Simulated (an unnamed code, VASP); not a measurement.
GaAs in VASP and in the unnamed code

POSCAR

```
GaAs
1.0
    0.0000000000      3.2633599460      2.1211839649
    3.2633599460      0.0000000000      2.1211839649
    3.2633599460      3.2633599460      0.0000000000
Ga As
1 1
Direct
    0.0000000000      0.0000000000      0.0000000000
    0.7500000000      0.7500000000      0.7500000000
```

Contents of INCAR.step1:

```
  PREC = Accurate
  ENCUT = 520
  ISMEAR = 0
  SIGMA = 0.05
  LREAL = False
  LASPH = True
  NELM = 80
  NBANDS = 16
  GGA = PE
  ALGO = Normal
  EDIFF = 1E-4
  LWAVE = True
  LCHARG = False
```

File INCAR.step2:

```
  PREC = Accurate
  ENCUT = 520
  EDIFF = 1E-7
  ISMEAR = 0
  SIGMA = 0.05
  LREAL = False
  LASPH = True
  NELM = 80
  ALGO = Normal
  ISIF = 2
  LWAVE = False
  LCHARG = True
  METAGGA = R2SCAN
  LMIXTAU = True
  LELF = True
  LVHAR = True
  NBANDS = 16
  ISTART = 1
```

The input KPOINTS:

```
Automatic mesh
0
Gamma
  10 10 10
```

Input for the unnamed code:

```yaml
crystal:
  lattice:
    - [0.0, 3.263359946, 2.1211839649]
    - [3.263359946, 0.0, 2.1211839649]
    - [3.263359946, 3.263359946, 0.0]
  atoms:
    - { symbol: Ga, position: [0.0, 0.0, 0.0] }
    - { symbol: As, position: [0.75, 0.75, 0.75] }
basis:
  ecutwfc: 500
kpoints:
  mp_grid: { grid: [10, 10, 10] }
hamiltonian:
  xc: r2scan
scf:
  occupations: { method: gaussian, width: 0.05 }
output:
  forces: true
  stress: true
  eigenvalues: true
```

Alike in both runs: task single point; functional r2SCAN; k mesh 10 × 10 × 10; occupations gaussian, width 0.05 eV; no spin polarisation.

|  | VASP | unnamed code |
| --- | --- | --- |
| version | VASP 6.6.1 | unnamed code |
| potentials or method | VASP PAW PBE potentials, release 64 (Ga_d, As) | scalar-relativistic, plane waves, PAW |
| plane-wave cutoff (eV) | 520 | 500 |
| valence electrons in the cell | 18 | 28 |

```csv
,VASP,unnamed code,unnamed code less VASP
gap on the k mesh at the Fermi level (eV),none,none,-
pressure (GPa),-3.1,-3.1,-0.06
"traceless stress, the component that is largest in VASP (GPa)",7.31,7.36,+0.049
```

VASP's potentials were made for PBE, not for r2SCAN. A gap of «none» marks a metal or a gap that the smearing closes. VASP's potentials hold 18 valence electrons a cell and the unnamed code's 28, so a difference there can come from the potentials and not from the codes.

Run times:

|  | VASP | unnamed code |
| --- | --- | --- |
| wall time | not given | 13 s |
| run on | 1 core | 1 thread |
| processor | AMD EPYC 7R13 | Intel Xeon at 2.7 GHz |
| launch command | `mpirun -np 1 vasp_std > vasp.out` | `dft run input.yaml --threads 1 --pin off --max-ram 2560MiB --backend cpu --events-out ev --progress --plain --runs-dir out` |

Each run was timed once on a host shared with other jobs, which can slow it. A time includes anything else that the run computed. The unnamed code was a development build.
